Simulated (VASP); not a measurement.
# TiAl (P4/mmm) in VASP: further runs

TiAl is run at these levels: PBEsol; tasks: single point.

Program: VASP 6.6.1. These are calculated values, not measurements. Logs are shortened: lines on timing, memory, paths and dates and some standing lists are left out, and cuts for length are marked.

## Step 1: The cell of the first run

It takes space group P4/mmm (No. 123, tetragonal). Conventional cell: a = 2.671 Å, b = 2.671 Å, c = 4.054 Å, α = 90.00°, β = 90.00°, γ = 90.00°. Within 3.5 Å of Ti (site symmetry 4/mmm) lie 4 Ti at 2.67 Å and 8 Al at 2.77 Å. Al (site symmetry 4/mmm) has 4 Al at 2.67 Å and 8 Ti at 2.77 Å within 3.5 Å.

## Step 2: Single point, PBEsol (14.46 Å³/atom)

Contents of INCAR:

```
PREC = Accurate ; ENCUT = 520
EDIFF = 1E-7 ; ISMEAR = 0
SIGMA = 0.15 ; LREAL = False
LASPH = True ; NELM = 100
ALGO = Fast ; ISIF = 2
LWAVE = False ; LCHARG = False
GGA = PS ; NBANDS = 14
```

Contents of KPOINTS:

```
regular mesh
0
Gamma
  16 16 16
```

Contents of POSCAR:

```
TiAl
1.0
    2.6710424851      0.0000000000      0.0000000000
    0.0000000000      2.6710424851      0.0000000000
    0.0000000000      0.0000000000      4.0538411796
Ti Al
1 1
Direct
    0.0000000000      0.0000000000      0.0000000000
    0.5000000000      0.5000000000      0.5000000000
```

Potentials or basis: VASP PAW PBE potentials, release 64 (Ti_sv, Al).

Command:

```bash
cat potpaw_PBE.64/Ti_sv/POTCAR potpaw_PBE.64/Al/POTCAR > POTCAR
mpirun -np 1 vasp_std > vasp.out
```

OUTCAR:

```text
PREC = Accurate
   ENCUT = 520
   EDIFF = 1E-7
   ISMEAR = 0
   LREAL = False
   LASPH = True
   NELM = 100
   ISIF = 2
   GGA = PS

 ion  position               nearest neighbor table
   1  0.000  0.000  0.000-   2 2.77   2 2.77   2 2.77   2 2.77   2 2.77   2 2.77   2 2.77   2 2.77

   2  0.500  0.500  0.500-   1 2.77   1 2.77   1 2.77   1 2.77   1 2.77   1 2.77   1 2.77   1 2.77

  LATTYP: Found a simple tetragonal cell.
 ALAT       =     2.6710424851
 C/A-ratio  =     1.5177000000

  Lattice vectors:

 A1 = (   2.6710424851,   0.0000000000,   0.0000000000)
 A2 = (   0.0000000000,   2.6710424851,   0.0000000000)
 A3 = (   0.0000000000,   0.0000000000,   4.0538411796)

Analysis of symmetry for initial positions (statically):
=====================================================================
 Subroutine PRICEL returns:
 Original cell was already a primitive cell.

 Routine SETGRP: Setting up the symmetry group for a
 simple tetragonal supercell.

 Subroutine GETGRP returns: Found 16 space group operations
 (whereof 16 operations were pure point group operations)
 out of a pool of 16 trial point group operations.

The static configuration has the point symmetry D_4h.

Analysis of symmetry for dynamics (positions and initial velocities):
=====================================================================
 Subroutine PRICEL returns:
 Original cell was already a primitive cell.

 Routine SETGRP: Setting up the symmetry group for a
 simple tetragonal supercell.

 Subroutine GETGRP returns: Found 16 space group operations
 (whereof 16 operations were pure point group operations)
 out of a pool of 16 trial point group operations.

The dynamic configuration has the point symmetry D_4h.

 Subroutine INISYM returns: Found 16 space group operations
 (whereof 16 operations are pure point group operations),
 and found     1 'primitive' translations

----------------------------------------------------------------------------------------

                                     Primitive cell

  volume of cell :      28.9220

  direct lattice vectors                    reciprocal lattice vectors
     2.671042485  0.000000000  0.000000000     0.374385659  0.000000000  0.000000000
     0.000000000  2.671042485  0.000000000     0.000000000  0.374385659  0.000000000
     0.000000000  0.000000000  4.053841180     0.000000000  0.000000000  0.246679620

  length of vectors
     2.671042485  2.671042485  4.053841180     0.374385659  0.374385659  0.246679620

  position of ions in fractional coordinates (direct lattice)
     0.000000000  0.000000000  0.000000000
     0.500000000  0.500000000  0.500000000

  ion indices of the primitive-cell ions
   primitive index   ion index
                 1           1
                 2           2

----------------------------------------------------------------------------------------

 KPOINTS: regular mesh

Automatic generation of k-mesh.
 Grid dimensions read from file:
 generate k-points for:   16   16   16

 Generating k-lattice:

  Cartesian coordinates                     Fractional coordinates (reciprocal lattice)
     0.023399104  0.000000000  0.000000000     0.062500000  0.000000000  0.000000000
     0.000000000  0.023399104  0.000000000     0.000000000  0.062500000  0.000000000
     0.000000000  0.000000000  0.015417476     0.000000000  0.000000000  0.062500000

  Length of vectors
     0.023399104  0.023399104  0.015417476

  Shift w.r.t. Gamma in fractional coordinates (k-lattice)
     0.000000000  0.000000000  0.000000000

 Subroutine IBZKPT returns following result:
 ===========================================

 Found    405 irreducible k-points:

 Following reciprocal coordinates:
            Coordinates               Weight
  0.000000  0.000000  0.000000      1.000000
  0.062500  0.000000  0.000000      4.000000
  0.125000  0.000000  0.000000      4.000000
  0.187500  0.000000  0.000000      4.000000
  0.250000  0.000000  0.000000      4.000000
  0.312500  0.000000  0.000000      4.000000
[... 16 lines left out ...]
  0.437500  0.125000  0.000000      8.000000
  0.500000  0.125000  0.000000      4.000000
 [... further k-points ...]
   k-points           NKPTS =    405   k-points in BZ     NKDIM =    405   number of bands    NBANDS=     14
   number of dos      NEDOS =    301   number of ions     NIONS =      2
   total plane-waves  NPLWV =  12000
   dimension x,y,z NGX =    20 NGY =   20 NGZ =   30
   dimension x,y,z NGXF=    40 NGYF=   40 NGZF=   60
   ions per type =               1   1
   NGX,Y,Z   is equivalent  to a cutoff of  12.45, 12.45, 12.30 a.u.
   NGXF,Y,Z  is equivalent  to a cutoff of  24.90, 24.90, 24.61 a.u.
 SYSTEM =  unknown system
   PREC   = accura    normal or accurate (medium, high low for compatibility)
   ISTART =      0    job   : 0-new  1-cont  2-samecut
   ICHARG =      2    charge: 1-file 2-atom 10-const
   ISPIN  =      1    spin polarized calculation?
   LNONCOLLINEAR =      F non collinear calculations
   LSORBIT =      F    spin-orbit coupling
   LASPH  =      T    aspherical Exc in radial PAW
   ENCUT  =  520.0 eV  38.22 Ry    6.18 a.u.   4.97  4.97  7.54*2*pi/ulx,y,z
   NELM   =    100;   NELMIN=  2; NELMDL= -5     # of ELM steps
   EDIFF  = 0.1E-06   stopping-criterion for ELM
   LREAL  =      F    real-space projection
   EDIFFG = 0.1E-05   stopping-criterion for IOM
   NSW    =      0    number of steps for IOM
   IBRION =     -1    ionic relax: 0-MD 1-quasi-New 2-CG
   NFREE  =      0    steps in history (QN), initial steepest desc. (CG)
   ISIF   =      2    stress and relaxation
   ISYM   =      2    0-nonsym 1-usesym 2-fastsym
   POTIM  = 0.5000    time-step for ionic-motion
   TEBEG  =    0.0;   TEEND  =   0.0 temperature during run
   PSTRESS=    0.0 pullay stress
   NELECT =      15.0000    total number of electrons
   NUPDOWN=      -1.0000    fix difference up-down
   EMIN   =  10.00;   EMAX   =-10.00  energy-range for DOS
   EFERMI =   0.00;   METHOD = LEGACY
   ISMEAR =     0;   SIGMA  =   0.15  broadening in eV -4-tet -1-fermi 0-gaus
   EFERMI_NEDOS =   21; number of points for ismear=-14 and -15
   IALGO  =     68    algorithm
   IMIX   =      4    mixing-type and parameters
     AMIX     =   0.40;   BMIX     =  1.00
     AMIX_MAG =   1.60;   BMIX_MAG =  1.00
  volume/ion in A,a.u.               =      14.46        97.59
  Fermi-wavevector in a.u.,A,eV,Ry     =   1.315313  2.485581 23.538739  1.730049
  Thomas-Fermi vector in A             =   2.445505
   LORBIT       =      0    0 simple, 1 ext, 2 COOP (PROOUT), +10 PAW based schemes
   GGA     = PS    functional components
   LHFCALC =     F    Hartree Fock is set to
   AEXX    =    0.0000 exact exchange contribution
   IVDW    =     0    specifies the selected vdW correction
   LEPSILON=     F    determine dielectric tensor
   LRPA    =     F    only Hartree local field effects (RPA)
 non-spin polarized calculation
 RMM-DIIS sequential band-by-band and
 Gauss-broadening in eV      SIGMA  =   0.15
  energy-cutoff  :      520.00
  volume of cell :       28.92
 maximum number of plane-waves:       800
 NGX is ok and might be reduce to    20

 number of electron      14.9999996 magnetization

 Free energy of the ion-electron system (eV)
  ---------------------------------------------------
  ext. energy  EPLUGINS =         0.00000000
  ---------------------------------------------------
  free energy    TOTEN  =       -13.14877032 eV

  energy without entropy =      -13.12935511  energy(sigma->0) =      -13.13906271

 E-fermi :   9.4739     XC(G=0): -11.6453

 val. band max:        9.4704678138   @ k =   0.3750   0.1250   0.2500
 cond. band min:       9.4757488250   @ k =   0.4375   0.1250   0.0000
 fundamental gap:      0.0052810113
 Fermi energy:         9.4739440094

 k-point     1 :       0.0000    0.0000    0.0000
  band No.  band energies     occupation
      1     -46.6601      2.00000
      2     -23.1674      2.00000
      3     -22.5694      2.00000
      4     -22.5694      2.00000
      5      -0.1472      2.00000
      6       7.2309      2.00000
      7       8.4510      2.00000
      8       8.7167      2.00000
      9      12.0806      0.00000
     10      12.0806      0.00000
     11      13.4510      0.00000
     12      15.9114      0.00000
     13      19.1001      0.00000
     14      19.3268      0.00000

 k-point     2 :       0.0625    0.0000    0.0000
  band No.  band energies     occupation
      1     -46.6559      2.00000
      2     -23.1634      2.00000
      3     -22.6010      2.00000
      4     -22.5667      2.00000
      5      -0.0607      2.00000
      6       7.3102      2.00000
      7       8.4973      2.00000
      8       8.6582      2.00000
      9      12.0968      0.00000
     10      12.1384      0.00000
     11      13.3582      0.00000
     12      15.9141      0.00000
     13      17.6336      0.00000
     14      19.4325      0.00000

 k-point     3 :       0.1250    0.0000    0.0000
  band No.  band energies     occupation
      1     -46.6440      2.00000
      2     -23.1522      2.00000
      3     -22.6903      2.00000
      4     -22.5590      2.00000
      5       0.1966      2.00000
      6       7.5308      2.00000
      7       8.4945      2.00000
      8       8.6195      2.00000
      9      12.1433      0.00000
     10      12.3097      0.00000
     11      13.1072      0.00000
     12      15.8524      0.00000
     13      16.1020      0.00000
     14      19.7323      0.00000
[... 324 lines left out ...]
 k-point    23 :       0.4375    0.1250    0.0000
  band No.  band energies     occupation
      1     -46.5373      2.00000
      2     -23.3181      2.00000
      3     -23.0535      2.00000
      4     -22.6135      2.00000
      5       4.0288      2.00000
      6       6.2086      2.00000
      7       7.5730      2.00000
      8       9.4757      0.98642
      9      10.9501      0.00000
     10      11.5058      0.00000
     11      14.2458      0.00000
     12      15.4897      0.00000
     13      16.0230      0.00000
     14      18.5130      0.00000

 k-point    24 :       0.5000    0.1250    0.0000
  band No.  band energies     occupation
      1     -46.5331      2.00000
      2     -23.3469      2.00000
      3     -23.0495      2.00000
      4     -22.6105      2.00000
      5       4.9636      2.00000
      6       5.2189      2.00000
      7       7.5290      2.00000
      8       9.5801      0.31679
      9      10.8218      0.00000
     10      11.5339      0.00000
     11      14.5390      0.00000
     12      15.7275      0.00000
     13      15.9381      0.00000
     14      18.1424      0.00000

 [... further k-points ...]

------------------------ aborting loop because EDIFF is reached ----------------------------------------

  FORCE on cell =-STRESS in cart. coord.  units (eV):
  Direction    XX          YY          ZZ          XY          YZ          ZX
  --------------------------------------------------------------------------------------
  -------------------------------------------------------------------------------------
  Total        2.5329099      2.5329099      1.6297050      0.0000000      0.0000000      0.0000000
  in kB      140.3143204    140.3143204     90.2799396      0.0000000      0.0000000      0.0000000
  external PRESSURE =     123.6361934 kB  Pullay stress =       0.0000000 kB

 VOLUME and BASIS-vectors are now :
 -----------------------------------------------------------------------------
  energy-cutoff  :      520.00
  volume of cell :       28.92
      direct lattice vectors                 reciprocal lattice vectors
     2.671042485  0.000000000  0.000000000     0.374385659  0.000000000  0.000000000
     0.000000000  2.671042485  0.000000000     0.000000000  0.374385659  0.000000000
     0.000000000  0.000000000  4.053841180     0.000000000  0.000000000  0.246679620

 POSITION                                       TOTAL-FORCE (eV/Angst)
 -----------------------------------------------------------------------------------
      0.00000      0.00000      0.00000         0.000000      0.000000      0.000000
      1.33552      1.33552      2.02692         0.000000      0.000000      0.000000
 -----------------------------------------------------------------------------------
    total drift:                               -0.000000      0.000000     -0.000000

  FREE ENERGIE OF THE ION-ELECTRON SYSTEM (eV)
  ---------------------------------------------------
  free  energy   TOTEN  =       -13.1487703193 eV

  energy  without entropy=      -13.1293551087  energy(sigma->0) =      -13.13906271
```

It took 3.3 min on 1 thread of Intel Xeon 8481C, shared host; peak memory 0.28 GiB.

Results:

* Free energy: -13.1488 eV
* Pressure: 12.4 GPa
* Band gap on the k mesh: zero (an odd number of electrons rules out a gap without spin polarisation)

Stress tensor (GPa, compression positive):
```
14.03  0.00  0.00
 0.00 14.03  0.00
 0.00  0.00  9.03
```

Levels at points of the mesh, in eV from the Fermi level:
| k point | band 5 | band 6 | band 7 | band 8 | band 9 | band 10 | band 11 | band 12 |
| --- | --- | --- | --- | --- | --- | --- | --- | --- |
| (0.00, 0.00, 0.00) | -9.62 | -2.24 | -1.02 | -0.76 | 2.61 | 2.61 | 3.98 | 6.44 |
| (0.50, 0.00, 0.00) | -4.84 | -4.42 | -2.14 | -0.33 | 2.08 | 3.06 | 5.03 | 5.52 |
| (0.50, 0.50, 0.00) | -3.42 | -0.42 | -0.39 | -0.39 | -0.17 | -0.17 | 5.14 | 6.04 |
| (0.00, 0.00, 0.50) | -8.15 | -5.58 | -0.88 | 0.32 | 2.30 | 2.30 | 3.99 | 8.44 |
| (0.50, 0.00, 0.50) | -5.18 | -3.25 | -1.23 | -0.90 | 1.29 | 2.11 | 2.85 | 4.12 |
| (0.50, 0.50, 0.50) | -2.92 | -2.37 | -2.37 | 2.39 | 2.69 | 2.69 | 4.88 | 4.88 |

Caveat: the stress differs along the axes, from 9 to 14 GPa; the PAW data sets were made with another functional, which shifts forces and pressure a little.

## Step 3: Single point, PBEsol (14.46 Å³/atom)

Contents of INCAR:

```
ALGO = Fast ; EDIFF = 1E-6
ENCUT = 520 ; GGA = PS
ISIF = 2 ; ISMEAR = 0
LASPH = T ; LCHARG = F
LREAL = F ; LWAVE = F
NBANDS = 14 ; NELM = 80
PREC = Accurate ; SIGMA = 0.15
```

Contents of KPOINTS:

```
k-points
0
Gamma
  16 16 16
```

Contents of POSCAR:

```
TiAl
1.0
    2.9305169308      0.0000000000      0.0000000000
    0.0000000000      2.9305169308      0.0000000000
    0.0000000000      0.0000000000      3.3677500569
Ti Al
1 1
Direct
    0.0000000000      0.0000000000      0.0000000000
    0.5000000000      0.5000000000      0.5000000000
```

Potentials or basis: VASP PAW PBE potentials, release 64 (Ti_sv, Al).

Command:

```bash
cat potpaw_PBE.64/Ti_sv/POTCAR potpaw_PBE.64/Al/POTCAR > POTCAR
mpirun -np 1 vasp_std > vasp.out
```

Run time: 3.8 min. Hardware: 1 thread of Intel Xeon 8481C, shared host; peak memory 0.28 GiB.

The run converged. Its results:

| Property | Result |
| --- | --- |
| Free energy | -12.9828 eV |
| Pressure | 11.9 GPa |
| Band gap on the k mesh | zero (an odd number of electrons rules out a gap without spin polarisation) |

Stress tensor (GPa, compression positive):
```
 8.70  0.00  0.00
 0.00  8.70  0.00
 0.00  0.00 18.41
```

Levels at points of the mesh, in eV from the Fermi level:
| k point | band 4 | band 5 | band 6 | band 7 | band 8 | band 9 | band 10 | band 11 | band 12 | band 13 |
| --- | --- | --- | --- | --- | --- | --- | --- | --- | --- | --- |
| (0.00, 0.00, 0.00) | -32.49 | -9.60 | -1.82 | -1.36 | 2.04 | 2.04 | 2.66 | 2.73 | 6.52 | 6.52 |
| (0.50, 0.00, 0.00) | -32.46 | -5.51 | -5.26 | -0.80 | -0.45 | 0.92 | 2.37 | 4.20 | 6.47 | 7.94 |
| (0.50, 0.50, 0.00) | -32.64 | -4.56 | -1.44 | -1.44 | -1.27 | 0.16 | 0.16 | 3.81 | 5.98 | 6.41 |
| (0.00, 0.00, 0.50) | -32.49 | -6.88 | -5.50 | -0.73 | 0.87 | 0.87 | 2.40 | 2.83 | 7.03 | 11.28 |
| (0.50, 0.00, 0.50) | -32.45 | -5.39 | -2.57 | -1.70 | -1.50 | 1.20 | 1.48 | 2.75 | 5.48 | 5.55 |
| (0.50, 0.50, 0.50) | -32.73 | -3.24 | -3.21 | -3.21 | 1.58 | 2.92 | 2.94 | 3.71 | 3.71 | 3.83 |

Caveat: the stress differs along the axes, from 9 to 18 GPa; the PAW data sets were made with another functional, which shifts forces and pressure a little.

(Continued in part 2 of 2.)
